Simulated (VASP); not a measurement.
# AlOs (Pm-3m) in VASP: elastic constants with LDA

Aim: the elastic constants of AlOs with LDA.

Everything below comes from runs of VASP 6.6.1. Logs are shortened: lines on timing, memory, paths and dates and some standing lists are left out, and cuts for length are marked.

## 1. The cell of the first run

Symmetry: Pm-3m, No. 221, cubic system. The conventional cell has a = 2.973 Å, b = 2.973 Å, c = 2.973 Å, α = 90.00°, β = 90.00°, γ = 90.00°. Within 3.4 Å of Al (site symmetry m-3m) lie 8 Os at 2.57 Å and 6 Al at 2.97 Å. Within 3.4 Å of Os (site symmetry m-3m) lie 8 Al at 2.57 Å and 6 Os at 2.97 Å.

## 2. Elastic constants, LDA

Contents of INCAR:

```
PREC     = Accurate       # precision mode
ENCUT    = 600            # plane-wave cutoff, eV
EDIFF    = 1E-8           # SCF threshold, eV
ISMEAR   = -1             # smearing method
SIGMA    = 0.05           # smearing width, eV
LREAL    = F              # projectors in reciprocal space
LASPH    = T              # aspherical terms in the spheres
NELM     = 100            # most SCF steps
ALGO     = Normal         # electronic algorithm
ISIF     = 3              # what is computed and relaxed
LWAVE    = F              # write WAVECAR
LCHARG   = T              # write CHGCAR
GGA      = CA             # functional
NBANDS   = 12             # bands
IBRION   = 6              # ionic algorithm
NFREE    = 2            
POTIM    = 0.015          # step
NSW      = 1              # ionic steps
```

Contents of KPOINTS:

```
Automatic mesh
0
Gamma
  16 16 16
```

Contents of POSCAR:

```
AlOs
1.0
    2.9729989169      0.0000000000      0.0000000000
    0.0000000000      2.9729989169      0.0000000000
    0.0000000000      0.0000000000      2.9729989169
Al Os
1 1
Direct
    0.0000000000      0.0000000000      0.0000000000
    0.5000000000      0.5000000000      0.5000000000
```

Potentials or basis: VASP PAW LDA potentials, release 64 (Al, Os).

On the command line:

```console
$ cat potpaw_LDA.64/Al/POTCAR potpaw_LDA.64/Os/POTCAR > POTCAR
$ mpirun -np 1 vasp_std > vasp.out
```

OUTCAR:

```text
PREC = Accurate
   ENCUT = 600
   EDIFF = 1E-8
   ISMEAR = -1
   LREAL = F
   LASPH = T
   NELM = 100
   ISIF = 3
   GGA = CA
   IBRION = 6
   NFREE = 2
   POTIM = 0.015
   NSW = 1

 ion  position               nearest neighbor table
   1  0.000  0.000  0.000-   2 2.57   2 2.57   2 2.57   2 2.57   2 2.57   2 2.57   2 2.57   2 2.57

   2  0.500  0.500  0.500-   1 2.57   1 2.57   1 2.57   1 2.57   1 2.57   1 2.57   1 2.57   1 2.57

  LATTYP: Found a simple cubic cell.
 ALAT       =     2.9729989169

  Lattice vectors:

 A1 = (   2.9729989169,   0.0000000000,   0.0000000000)
 A2 = (   0.0000000000,   2.9729989169,   0.0000000000)
 A3 = (   0.0000000000,   0.0000000000,   2.9729989169)

Analysis of symmetry for initial positions (statically):
=====================================================================
 Subroutine PRICEL returns:
 Original cell was already a primitive cell.

 Routine SETGRP: Setting up the symmetry group for a
 simple cubic supercell.

 Subroutine GETGRP returns: Found 48 space group operations
 (whereof 48 operations were pure point group operations)
 out of a pool of 48 trial point group operations.

The static configuration has the point symmetry O_h .

Analysis of symmetry for dynamics (positions and initial velocities):
=====================================================================
 Subroutine PRICEL returns:
 Original cell was already a primitive cell.

 Routine SETGRP: Setting up the symmetry group for a
 simple cubic supercell.

 Subroutine GETGRP returns: Found 48 space group operations
 (whereof 48 operations were pure point group operations)
 out of a pool of 48 trial point group operations.

The dynamic configuration has the point symmetry O_h .

 Subroutine INISYM returns: Found 48 space group operations
 (whereof 48 operations are pure point group operations),
 and found     1 'primitive' translations

[... 695 lines left out ...]
      7      11.8544      0.00000
      8      16.7553      0.00000
      9      18.2215      0.00000
     10      20.7806      0.00000
     11      20.9709      0.00000
     12      22.1568      0.00000

 [... further k-points ...]

------------------------ aborting loop because EDIFF is reached ----------------------------------------

  FORCE on cell =-STRESS in cart. coord.  units (eV):
  Direction    XX          YY          ZZ          XY          YZ          ZX
  --------------------------------------------------------------------------------------
  -------------------------------------------------------------------------------------
  Total        0.1597022      0.1636594      0.1636594     -0.0000000     -0.0000000      0.0000000
  in kB        9.7372684      9.9785458      9.9785458     -0.0000000     -0.0000000      0.0000000
  external PRESSURE =       9.8981200 kB  Pullay stress =       0.0000000 kB
[... 17 lines left out ...]
  FREE ENERGIE OF THE ION-ELECTRON SYSTEM (eV)
  ---------------------------------------------------
  free  energy   TOTEN  =       -17.6631019663 eV

  energy  without entropy=      -17.6527247115  energy(sigma->0) =      -17.65791334

 INTERNAL STRAIN TENSORS FROM STRAINED CELLS
 ============================================

 INTERNAL STRAIN TENSOR FOR ION    1 for displacements in x,y,z  (eV/Angst):
          X           Y           Z          XY          YZ          ZX
  --------------------------------------------------------------------------------
  x     0.00000     0.00000     0.00000     0.00000     0.00000    -0.00000
  y     0.00000     0.00000     0.00000     0.00000     0.00000     0.00000
  z     0.00000     0.00000     0.00000     0.00000     0.00000     0.00000

 INTERNAL STRAIN TENSORS FROM DISPLACED ATOMS
 ============================================

 INTERNAL STRAIN TENSOR FOR ION    1 for displacements in x,y,z  (eV/Angst):
          X           Y           Z          XY          YZ          ZX
  --------------------------------------------------------------------------------
  x     0.00000     0.00000     0.00000     0.00000     0.00000     0.00000
  y     0.00000     0.00000     0.00000     0.00000     0.00000     0.00000
  z     0.00000     0.00000     0.00000     0.00000     0.00000     0.00000

 INTERNAL STRAIN TENSOR FOR ION    2 for displacements in x,y,z  (eV/Angst):
          X           Y           Z          XY          YZ          ZX
  --------------------------------------------------------------------------------
  x     0.00000     0.00000     0.00000     0.00000     0.00000     0.00000
  y     0.00000     0.00000     0.00000     0.00000     0.00000     0.00000
  z     0.00000     0.00000     0.00000     0.00000     0.00000     0.00000

 Eigenvectors and eigenvalues of the dynamical matrix
 ----------------------------------------------------

   1 f  =    9.945255 THz    62.487881 2PiTHz  331.738003 cm-1    41.130252 meV
             X         Y         Z           dx          dy          dz
      0.000000  0.000000  0.000000     0.000000   -0.000000    0.935822
      1.486499  1.486499  1.486499     0.000000   -0.000000   -0.352473
[... 21 lines left out ...]
   6 f/i=    0.000066 THz     0.000413 2PiTHz    0.002194 cm-1     0.000272 meV
             X         Y         Z           dx          dy          dz
      0.000000  0.000000  0.000000     0.346878    0.062091    0.007566
      1.486499  1.486499  1.486499     0.920968    0.164853    0.020089

--------------------------------------------------------------------------------------------------------

 ELASTIC MODULI CONTR FROM IONIC RELAXATION (kBar)
 Direction    XX          YY          ZZ          XY          YZ          ZX
 --------------------------------------------------------------------------------
 XX           0.0000      0.0000      0.0000      0.0000      0.0000      0.0000
 YY           0.0000      0.0000      0.0000      0.0000      0.0000      0.0000
 ZZ           0.0000      0.0000      0.0000      0.0000      0.0000      0.0000
 XY           0.0000      0.0000      0.0000      0.0000      0.0000      0.0000
 YZ           0.0000      0.0000      0.0000      0.0000      0.0000      0.0000
 ZX           0.0000      0.0000      0.0000      0.0000      0.0000      0.0000
 --------------------------------------------------------------------------------

 TOTAL ELASTIC MODULI (kBar)
 Direction    XX          YY          ZZ          XY          YZ          ZX
 --------------------------------------------------------------------------------
 XX        4002.1595   2044.3546   2044.3546      0.0000      0.0000     -0.0000
 YY        2044.3546   4002.1595   2044.3546      0.0000      0.0000      0.0000
 ZZ        2044.3546   2044.3546   4002.1595      0.0000      0.0000      0.0000
 XY           0.0000      0.0000      0.0000   1695.1394      0.0000      0.0000
 YZ           0.0000      0.0000      0.0000      0.0000   1695.1394      0.0000
 ZX          -0.0000      0.0000      0.0000      0.0000      0.0000   1695.1394
 --------------------------------------------------------------------------------
```

OSZICAR:

```text
N       E                     dE             d eps       ncg     rms          rms(c)
DAV:   1     0.445829125168E+02    0.44583E+02   -0.50485E+03  3976   0.851E+02
[... 186 lines left out ...]
DAV:   1    -0.176637128473E+02   -0.61088E-03   -0.28130E+00  9744   0.971E+00    0.238E-01
DAV:   2    -0.176636407907E+02    0.72057E-04   -0.93998E-03 11908   0.921E-01    0.144E-01
DAV:   3    -0.176631034587E+02    0.53733E-03   -0.90403E-04 10668   0.200E-01    0.235E-02
DAV:   4    -0.176631025072E+02    0.95153E-06   -0.15382E-05 11880   0.324E-02    0.877E-03
DAV:   5    -0.176631019612E+02    0.54600E-06   -0.14406E-06 10716   0.862E-03    0.520E-03
DAV:   6    -0.176631019694E+02   -0.82265E-08   -0.24816E-07 11348   0.336E-03    0.501E-04
DAV:   7    -0.176631019663E+02    0.31250E-08   -0.58847E-09  6720   0.553E-04
  17 F= -.17663102E+02 E0= -.17657913E+02  d E =-.103773E-01
```

It took 15 min on 1 thread of Intel Xeon Platinum 8488C (Sapphire Rapids), shared host; peak memory 0.84 GiB.

What came out:

| Property | Result |
| --- | --- |
| Elastic constants C11, C12, C44 | 400, 204, 170 GPa |
| Voigt bulk modulus | 270 GPa |
| Highest phonon frequency at Γ | 332 cm⁻¹ |

Phonon frequencies in cm⁻¹ (negative: imaginary):
| q point | frequencies |
| --- | --- |
| (0.000, 0.000, 0.000) | 0 0 0 332 332 332 |

Elastic tensor in Voigt notation (GPa, in the Cartesian axes of the cell as first typed):
```
400 204 204   0   0   0
204 400 204   0   0   0
204 204 400   0   0   0
  0   0   0 170   0   0
  0   0   0   0 170   0
  0   0   0   0   0 170
```

Clamped-ion elastic tensor (GPa):
```
400 204 204   0   0   0
204 400 204   0   0   0
204 204 400   0   0   0
  0   0   0 170   0   0
  0   0   0   0 170   0
  0   0   0   0   0 170
```

Caveat: spin-orbit coupling is left out, which moves the levels of the heavy elements.
